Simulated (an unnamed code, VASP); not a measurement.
**MgH in VASP and in the unnamed code**

```
CELL_PARAMETERS angstrom
3.91428 0.00000 0.00000
0.00000 3.91428 0.00000
0.00000 0.00000 5.53563
ATOMIC_POSITIONS crystal
Mg 0.00000 0.50000 0.00000
Mg 0.50000 0.00000 0.50000
H 0.50000 0.50000 0.25000
H 0.50000 0.50000 0.75000
```

Change from the starting cell: ordered vacancies on the anion sites of fluorite (P4_2/mmc, No. 131).

Alike in both runs: task single point; functional PBE; k mesh 4 × 4 × 4; occupations gaussian, width 0.1 eV; no spin polarisation.

|  | VASP | unnamed code |
| --- | --- | --- |
| version | VASP 6.6.1 | unnamed code |
| potentials or method | VASP PAW PBE potentials, release 64 (Mg, H) | scalar-relativistic, plane waves, PAW |
| plane-wave cutoff (eV) | 520 | 420 |
| valence electrons in the cell | 6 | 22 |

```tsv
	VASP	unnamed code	unnamed code less VASP
gap on the k mesh at the Fermi level (eV)	none	none	-
pressure (GPa)	-8.9	-8.8	+0.09
traceless stress, the component that is largest in VASP (GPa)	-1.97	-1.97	+0.003
```

A gap of «none» marks a metal or a gap that the smearing closes. VASP's potentials hold 6 valence electrons a cell and the unnamed code's 22, so a difference there can come from the potentials and not from the codes.

The k mesh is coarse, so the values compare programs but aren't converged.

Run times:

- unnamed code: 1.3 s of wall time on 1 thread of an Arm Neoverse V1, started by `dft run input.yaml --threads 1 --pin off --max-ram 2048MiB --backend cpu --events-out ev --progress --plain --runs-dir out`.

Each run was timed once on a host shared with other jobs, which can slow it. A run may also have computed things that aren't shown. The unnamed code was a development build.
